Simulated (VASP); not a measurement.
# Ge (Fd-3m) in VASP: vibrations by perturbation theory with PBE

Aim: the vibrations by perturbation theory of Ge with PBE.

Program: VASP 6.6.1. These are calculated values, not measurements. Logs are shortened: lines on timing, memory, paths and dates and some standing lists are left out, and cuts for length are marked.

## 1. The cell of the first run

The structure is cubic, space group Fd-3m (No. 227). The conventional cell has a = 5.763 Å, b = 5.763 Å, c = 5.763 Å, α = 90.00°, β = 90.00°, γ = 90.00°. Ge (site symmetry -43m) has 4 Ge at 2.50 Å within 3.3 Å.

## 2. Vibrations by perturbation theory, PBE

File INCAR:

```
SYSTEM = Ge
  PREC = Accurate
  ENCUT = 500
  EDIFF = 1E-8
  ISMEAR = -1
  SIGMA = 0.1
  LREAL = .False.
  LASPH = .True.
  NELM = 120
  ALGO = Normal
  ISIF = 2
  LWAVE = .False.
  LCHARG = .False.
  GGA = PE
  NBANDS = 21
  IBRION = 8
  NSW = 1
  GGA_COMPAT = .False.
```

File KPOINTS:

```
regular mesh
0
Gamma
  4 4 4
  0 0 0
```

File POSCAR:

```
Ge
1.0
    0.0000000000      2.8813900000      2.8813900000
    2.8813900000      0.0000000000      2.8813900000
    2.8813900000      2.8813900000      0.0000000000
Ge
2
Direct
    0.0000000000      0.0000000000      0.0000000000
    0.2500000000      0.2500000000      0.2500000000
```

Potentials or basis: VASP PAW PBE potentials, release 64 (Ge_d).

Command:

```sh
cat potpaw_PBE.64/Ge_d/POTCAR > POTCAR
mpirun -np 1 vasp_std > vasp.out
```

OUTCAR:

```text
SYSTEM = Ge
   PREC = Accurate
   ENCUT = 500
   EDIFF = 1E-8
   ISMEAR = -1
   LREAL = .False.
   LASPH = .True.
   NELM = 120
   ISIF = 2
   GGA = PE
   IBRION = 8
   NSW = 1

 ion  position               nearest neighbor table
   1  0.000  0.000  0.000-   2 2.50   2 2.50   2 2.50   2 2.50
   2  0.250  0.250  0.250-   1 2.50   1 2.50   1 2.50   1 2.50

  LATTYP: Found a face centered cubic cell.
 ALAT       =     5.7627800000

  Lattice vectors:

 A1 = (   0.0000000000,   2.8813900000,   2.8813900000)
 A2 = (   2.8813900000,   0.0000000000,   2.8813900000)
 A3 = (   2.8813900000,   2.8813900000,   0.0000000000)

Analysis of symmetry for initial positions (statically):
=====================================================================
 Subroutine PRICEL returns:
 Original cell was already a primitive cell.

 Routine SETGRP: Setting up the symmetry group for a
 face centered cubic supercell.

 Subroutine GETGRP returns: Found 48 space group operations
 (whereof 24 operations were pure point group operations)
 out of a pool of 48 trial point group operations.

The static configuration has the point symmetry T_d .
 The point group associated with its full space group is O_h .

Analysis of symmetry for dynamics (positions and initial velocities):
=====================================================================
 Subroutine PRICEL returns:
 Original cell was already a primitive cell.

 Routine SETGRP: Setting up the symmetry group for a
 face centered cubic supercell.

 Subroutine GETGRP returns: Found 48 space group operations
 (whereof 24 operations were pure point group operations)
 out of a pool of 48 trial point group operations.

The dynamic configuration has the point symmetry T_d .
 The point group associated with its full space group is O_h .

 Subroutine INISYM returns: Found 48 space group operations
[... 333 lines left out ...]
  --------------------------------------------------------------------------------------
  -------------------------------------------------------------------------------------
  Total        0.2760816      0.2760816      0.2760816     -0.0000000     -0.0000000      0.0000000
  in kB        9.2451055      9.2451055      9.2451055     -0.0000000     -0.0000000      0.0000000
  external PRESSURE =       9.2451055 kB  Pullay stress =       0.0000000 kB

 VOLUME and BASIS-vectors are now :
 -----------------------------------------------------------------------------
  energy-cutoff  :      500.00
  volume of cell :       47.84
      direct lattice vectors                 reciprocal lattice vectors
     0.000000000  2.881390000  2.881390000    -0.173527360  0.173527360  0.173527360
     2.881390000  0.000000000  2.881390000     0.173527360 -0.173527360  0.173527360
     2.881390000  2.881390000  0.000000000     0.173527360  0.173527360 -0.173527360

 POSITION                                       TOTAL-FORCE (eV/Angst)
 -----------------------------------------------------------------------------------
      0.00000      0.00000      0.00000         0.000000      0.000000      0.000000
      1.44070      1.44070      1.44070        -0.000000     -0.000000     -0.000000
 -----------------------------------------------------------------------------------
    total drift:                                0.000000      0.000000      0.000000

  FREE ENERGIE OF THE ION-ELECTRON SYSTEM (eV)
  ---------------------------------------------------
  free  energy   TOTEN  =        -8.8008925190 eV

  energy  without entropy=       -8.7866400186  energy(sigma->0) =       -8.79376627

[... ionic steps 2 to 3 ...]

--------------------------------------- Ionic step        4  -------------------------------------------

 Free energy of the ion-electron system (eV)
  ---------------------------------------------------
  ---------------------------------------------------
  free energy    TOTEN  =        -0.19387419 eV

  energy without entropy =       -0.19387419

------------------------ aborting loop because EDIFF is reached ----------------------------------------

 INTERNAL STRAIN TENSOR  FOR ION    1  DIRECTION 1   (eV/Angst):
 -----------------------------------------------------------------------------
    -0.01691 -0.00000  0.00000
    -0.00000  0.00965  8.46716
     0.00000  8.46716  0.00965

 INTERNAL STRAIN TENSOR FOR ION    2 for displacements in x,y,z  (eV/Angst):
          X           Y           Z          XY          YZ          ZX
  --------------------------------------------------------------------------------
  x     0.00000    -0.00000    -0.00000     0.00000    -8.46716     0.00000
  y     0.00000     0.00000     0.00000     0.00000     0.00000    -8.46716
  z    -0.00000    -0.00000     0.00000    -8.46716     0.00000     0.00000

 SECOND DERIVATIVES (NOT SYMMETRIZED)
 ------------------------------------
               1X          1Y          1Z          2X          2Y          2Z
  1X    -7.827280    0.000000    0.000000    7.827280    0.000000    0.000000
  1Y     0.000000   -7.827280    0.000000    0.000000    7.827280    0.000000
  1Z     0.000000    0.000000   -7.827280    0.000000    0.000000    7.827280
  2X     7.827280    0.000000    0.000000   -7.827280    0.000000    0.000000
  2Y     0.000000    7.827280    0.000000    0.000000   -7.827280    0.000000
  2Z     0.000000    0.000000    7.827280    0.000000    0.000000   -7.827280

 Eigenvectors and eigenvalues of the dynamical matrix
 ----------------------------------------------------

   1 f  =    7.258935 THz    45.609236 2PiTHz  242.132020 cm-1    30.020531 meV
             X         Y         Z           dx          dy          dz
      0.000000  0.000000  0.000000     0.000000   -0.707107    0.000000
      1.440695  1.440695  1.440695     0.000000    0.707107    0.000000
[... 21 lines left out ...]
   6 f  =    0.000000 THz     0.000000 2PiTHz    0.000000 cm-1     0.000000 meV
             X         Y         Z           dx          dy          dz
      0.000000  0.000000  0.000000     0.000000    0.000000    0.707107
      1.440695  1.440695  1.440695     0.000000    0.000000    0.707107

--------------------------------------------------------------------------------------------------------

 ELASTIC MODULI CONTR FROM IONIC RELAXATION (kBar)
 Direction    XX          YY          ZZ          XY          YZ          ZX
 --------------------------------------------------------------------------------
 XX          -0.0000      0.0000      0.0000     -0.0000      0.0000      0.0000
 YY           0.0000     -0.0000     -0.0000     -0.0000     -0.0000      0.0000
 ZZ           0.0000     -0.0000     -0.0000      0.0000     -0.0000      0.0000
 XY          -0.0000     -0.0000      0.0000   -306.7179      0.0000      0.0000
 YZ           0.0000     -0.0000     -0.0000      0.0000   -306.7179      0.0000
 ZX           0.0000      0.0000      0.0000      0.0000      0.0000   -306.7179
 --------------------------------------------------------------------------------
```

It took 59 s on 1 thread of Intel Xeon (Emerald Rapids), shared host; peak memory 0.19 GiB.

What came out:

```
Highest phonon frequency at Γ : 242 cm⁻¹
```

Phonon frequencies in cm⁻¹ (negative: imaginary):
```csv
q point,frequencies
"(0.000, 0.000, 0.000)",0 0 0 242 242 242
```

Caveat: the k points lie up to 0.47 Å⁻¹ apart.
